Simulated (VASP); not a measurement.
Pd:

```xyz
1
Lattice="0.0000 1.9449 1.9643 1.9449 0.0000 1.9643 1.9449 1.9449 0.0000" Properties=species:S:1:pos:R:3 pbc="T T T"
Pd    0.0000    0.0000    0.0000
```

This cell differs from its parent crystal: zz strain of +1 %.

Base run:

| Item | Value |
| --- | --- |
| Program | VASP 6.6.1 |
| Functional | PBEsol |
| Potentials or basis | VASP PAW PBE potentials, release 64 (Pd) |
| Cutoff | 500 eV |
| k mesh | 18 × 18 × 18 |
| Occupations | fermi-dirac, width 0.05 eV |
| Spin | no spin polarisation |

Its results: band gap on the k mesh zero (bands 5 and 6 overlap by 1.56 eV); pressure -4.3 GPa.

Question: The run is repeated on the same cell with these changes: cutoff from 500 eV to 400 eV; further incar settings from ALGO = Normal; EDIFF = 1e-06; NBANDS = 11 to ALGO = Normal; EDIFF = 1e-08; NBANDS = 11. What comes out?

Answer: Band gap on the k mesh zero (bands 5 and 6 overlap by 1.56 eV); pressure -4.8 GPa.

Caveats: the cell stands under tension; the PAW data sets were made with another functional, which shifts forces and pressure a little.

Time and hardware: of two timed runs behind this, the shorter took 44 s of wall time and the longer 45 s, on one MPI rank of Intel Xeon (Emerald Rapids). For example: PBEsol single point, 44 s. Launch command: `mpirun -np 1 vasp_std > vasp.out`. The hosts were shared, so the times are rough.
